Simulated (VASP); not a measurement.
# C (Fd-3m) in VASP: a series of runs

Runs on C. Level: PBE. Tasks: single point, relaxation of cell and atoms.

All numbers are computed with VASP 6.6.1; they aren't measurements. Logs are shortened: lines on timing, memory, paths and dates and some standing lists are left out, and cuts for length are marked.

### 1 The cell of the first run

The structure is cubic, space group Fd-3m (No. 227). The conventional cell has a = 3.571 Å, b = 3.571 Å, c = 3.571 Å, α = 90.00°, β = 90.00°, γ = 90.00°. Within 2.1 Å of C (site symmetry -43m) lie 4 C at 1.55 Å.

### 2 Single point, PBE

INCAR

```
PREC     = Accurate       # precision mode
ENCUT    = 600            # plane-wave cutoff, eV
EDIFF    = 1E-6           # SCF threshold, eV
ISMEAR   = 0              # smearing method
SIGMA    = 0.01           # smearing width, eV
LREAL    = F              # projectors in reciprocal space
LASPH    = T              # aspherical terms in the spheres
NELM     = 120            # most SCF steps
ALGO     = Normal         # electronic algorithm
ISIF     = 2              # what is computed and relaxed
LWAVE    = F              # write WAVECAR
LCHARG   = T              # write CHGCAR
GGA      = PE             # functional
LELF     = T              # ELF
LVHAR    = T            
NBANDS   = 11             # bands
GGA_COMPAT= F
```

KPOINTS

```
Automatic mesh
0
Gamma
  12 12 12
```

POSCAR

```
C
1.0
    0.0000000000      1.7857313644      1.7857313644
    1.7857313644      0.0000000000      1.7857313644
    1.7857313644      1.7857313644      0.0000000000
C
2
Direct
    0.0000000000      0.0000000000      0.0000000000
    0.2500000000      0.2500000000      0.2500000000
```

Potentials or basis: VASP PAW PBE potentials, release 64 (C).

Launch:

```console
> cat potpaw_PBE.64/C/POTCAR > POTCAR
> mpirun -np 1 vasp_std > vasp.out
```

OUTCAR:

```text
PREC = Accurate
   ENCUT = 600
   EDIFF = 1E-6
   ISMEAR = 0
   LREAL = F
   LASPH = T
   NELM = 120
   ISIF = 2
   GGA = PE

 ion  position               nearest neighbor table
   1  0.000  0.000  0.000-   2 1.55   2 1.55   2 1.55   2 1.55
   2  0.250  0.250  0.250-   1 1.55   1 1.55   1 1.55   1 1.55

  LATTYP: Found a face centered cubic cell.
 ALAT       =     3.5714627288

  Lattice vectors:

 A1 = (   0.0000000000,   1.7857313644,   1.7857313644)
 A2 = (   1.7857313644,   0.0000000000,   1.7857313644)
 A3 = (   1.7857313644,   1.7857313644,   0.0000000000)

Analysis of symmetry for initial positions (statically):
=====================================================================
 Subroutine PRICEL returns:
 Original cell was already a primitive cell.

 Routine SETGRP: Setting up the symmetry group for a
 face centered cubic supercell.

 Subroutine GETGRP returns: Found 48 space group operations
 (whereof 24 operations were pure point group operations)
 out of a pool of 48 trial point group operations.

The static configuration has the point symmetry T_d .
 The point group associated with its full space group is O_h .

Analysis of symmetry for dynamics (positions and initial velocities):
=====================================================================
 Subroutine PRICEL returns:
 Original cell was already a primitive cell.

 Routine SETGRP: Setting up the symmetry group for a
 face centered cubic supercell.

 Subroutine GETGRP returns: Found 48 space group operations
 (whereof 24 operations were pure point group operations)
 out of a pool of 48 trial point group operations.

The dynamic configuration has the point symmetry T_d .
 The point group associated with its full space group is O_h .

 Subroutine INISYM returns: Found 48 space group operations
 (whereof 24 operations are pure point group operations),
 and found     1 'primitive' translations

----------------------------------------------------------------------------------------

                                     Primitive cell

  volume of cell :      11.3888

  direct lattice vectors                    reciprocal lattice vectors
     0.000000000  1.785731364  1.785731364    -0.279997322  0.279997322  0.279997322
     1.785731364  0.000000000  1.785731364     0.279997322 -0.279997322  0.279997322
     1.785731364  1.785731364  0.000000000     0.279997322  0.279997322 -0.279997322

  length of vectors
     2.525405514  2.525405514  2.525405514     0.484969588  0.484969588  0.484969588

  position of ions in fractional coordinates (direct lattice)
     0.000000000  0.000000000  0.000000000
     0.250000000  0.250000000  0.250000000
[... 82 lines left out ...]
   NFREE  =      0    steps in history (QN), initial steepest desc. (CG)
   ISIF   =      2    stress and relaxation
   ISYM   =      2    0-nonsym 1-usesym 2-fastsym
   POTIM  = 0.5000    time-step for ionic-motion
   TEBEG  =    0.0;   TEEND  =   0.0 temperature during run
   PSTRESS=    0.0 pullay stress
   NELECT =       8.0000    total number of electrons
   NUPDOWN=      -1.0000    fix difference up-down
   EMIN   =  10.00;   EMAX   =-10.00  energy-range for DOS
   EFERMI =   0.00;   METHOD = LEGACY
   ISMEAR =     0;   SIGMA  =   0.01  broadening in eV -4-tet -1-fermi 0-gaus
   EFERMI_NEDOS =   21; number of points for ismear=-14 and -15
   IALGO  =     38    algorithm
   IMIX   =      4    mixing-type and parameters
     AMIX     =   0.40;   BMIX     =  1.00
     AMIX_MAG =   1.60;   BMIX_MAG =  1.00
  volume/ion in A,a.u.               =       5.69        38.43
  Fermi-wavevector in a.u.,A,eV,Ry     =   1.455276  2.750073 28.814803  2.117828
  Thomas-Fermi vector in A             =   2.572329
   LORBIT       =      0    0 simple, 1 ext, 2 COOP (PROOUT), +10 PAW based schemes
   GGA     = PE    functional components
   LHFCALC =     F    Hartree Fock is set to
   AEXX    =    0.0000 exact exchange contribution
   IVDW    =     0    specifies the selected vdW correction
   LEPSILON=     F    determine dielectric tensor
   LRPA    =     F    only Hartree local field effects (RPA)
 non-spin polarized calculation
 Gauss-broadening in eV      SIGMA  =   0.01
  energy-cutoff  :      600.00
  volume of cell :       11.39
 maximum number of plane-waves:       392
   NGX =  9   NGY =  9   NGZ =  9

 number of electron       7.9999999 magnetization

 Free energy of the ion-electron system (eV)
  ---------------------------------------------------
  ext. energy  EPLUGINS =         0.00000000
  ---------------------------------------------------
  free energy    TOTEN  =       -18.19049237 eV

  energy without entropy =      -18.19049237  energy(sigma->0) =      -18.19049237

 E-fermi :   9.7743     XC(G=0): -13.2308

 val. band max:        9.6711691052   @ k =   0.0000   0.0000   0.0000
 cond. band min:      13.8156388783   @ k =   0.3333   0.3333   0.0000
 fundamental gap:      4.1444697731
 Fermi energy:         9.7742609329

 k-point     1 :       0.0000    0.0000    0.0000
  band No.  band energies     occupation
      1     -11.7520      2.00000
      2       9.6712      2.00000
      3       9.6712      2.00000
      4       9.6712      2.00000
      5      15.2505      0.00000
      6      15.2505      0.00000
      7      15.2505      0.00000
      8      22.9116      0.00000
      9      28.9155      0.00000
     10      36.1638      0.00000
     11      36.1638      0.00000
[... 309 lines left out ...]
 k-point    24 :      -0.4167    0.1667    0.0000
  band No.  band energies     occupation
      1      -5.5921      2.00000
      2      -2.8182      2.00000
      3       4.2138      2.00000
      4       6.0972      2.00000
      5      17.1905      0.00000
      6      19.8755      0.00000
      7      20.8244      0.00000
      8      25.0616      0.00000
      9      29.0705      0.00000
     10      33.8134      0.00000
     11      34.1622      0.00000

 [... further k-points ...]
[... 5 lines left out ...]
  --------------------------------------------------------------------------------------
  -------------------------------------------------------------------------------------
  Total        0.0026135      0.0026135      0.0026135      0.0000000      0.0000000      0.0000000
  in kB        0.3676719      0.3676719      0.3676719      0.0000000      0.0000000      0.0000000
  external PRESSURE =       0.3676719 kB  Pullay stress =       0.0000000 kB

 VOLUME and BASIS-vectors are now :
 -----------------------------------------------------------------------------
  energy-cutoff  :      600.00
  volume of cell :       11.39
      direct lattice vectors                 reciprocal lattice vectors
     0.000000000  1.785731364  1.785731364    -0.279997322  0.279997322  0.279997322
     1.785731364  0.000000000  1.785731364     0.279997322 -0.279997322  0.279997322
     1.785731364  1.785731364  0.000000000     0.279997322  0.279997322 -0.279997322

 POSITION                                       TOTAL-FORCE (eV/Angst)
 -----------------------------------------------------------------------------------
      0.00000      0.00000      0.00000        -0.000000      0.000000     -0.000000
      0.89287      0.89287      0.89287         0.000000     -0.000000      0.000000
 -----------------------------------------------------------------------------------
    total drift:                                0.000000      0.000000      0.000000

  FREE ENERGIE OF THE ION-ELECTRON SYSTEM (eV)
  ---------------------------------------------------
  free  energy   TOTEN  =       -18.1904923719 eV

  energy  without entropy=      -18.1904923719  energy(sigma->0) =      -18.19049237
```

OSZICAR:

```text
N       E                     dE             d eps       ncg     rms          rms(c)
DAV:   1     0.270339845122E+01    0.27034E+01   -0.53031E+03  1632   0.814E+02
DAV:   2    -0.183618333307E+02   -0.21065E+02   -0.20001E+02  2072   0.130E+02
DAV:   3    -0.188195722615E+02   -0.45774E+00   -0.45644E+00  1881   0.145E+01
DAV:   4    -0.188204489590E+02   -0.87670E-03   -0.87668E-03  1665   0.764E-01
DAV:   5    -0.188204500037E+02   -0.10447E-05   -0.10447E-05  1832   0.264E-02    0.550E+00
DAV:   6    -0.183477394313E+02    0.47271E+00   -0.24640E-01  1629   0.350E+00    0.328E+00
DAV:   7    -0.181886246188E+02    0.15911E+00   -0.30244E-01  1683   0.392E+00    0.743E-01
DAV:   8    -0.181904316273E+02   -0.18070E-02   -0.86600E-03  1656   0.696E-01    0.436E-02
DAV:   9    -0.181904717038E+02   -0.40077E-04   -0.62230E-05  1864   0.638E-02    0.242E-02
DAV:  10    -0.181904923025E+02   -0.20599E-04   -0.15690E-05  1680   0.349E-02    0.522E-03
DAV:  11    -0.181904923719E+02   -0.69461E-07   -0.25075E-07  1414   0.460E-03
   1 F= -.18190492E+02 E0= -.18190492E+02  d E =-.682363E-51
```

Wall time 5.6 s (1 thread of Intel Xeon Platinum 8375C at 2.90GHz (Ice Lake), shared host); peak memory 0.12 GiB.

What came out:

```
Free energy            : -18.1905 eV
Pressure               : 0.0 GPa
Band gap on the k mesh : 4.14 eV (least direct gap 5.58 eV)
```

(Part 1 of 2 ends here.)
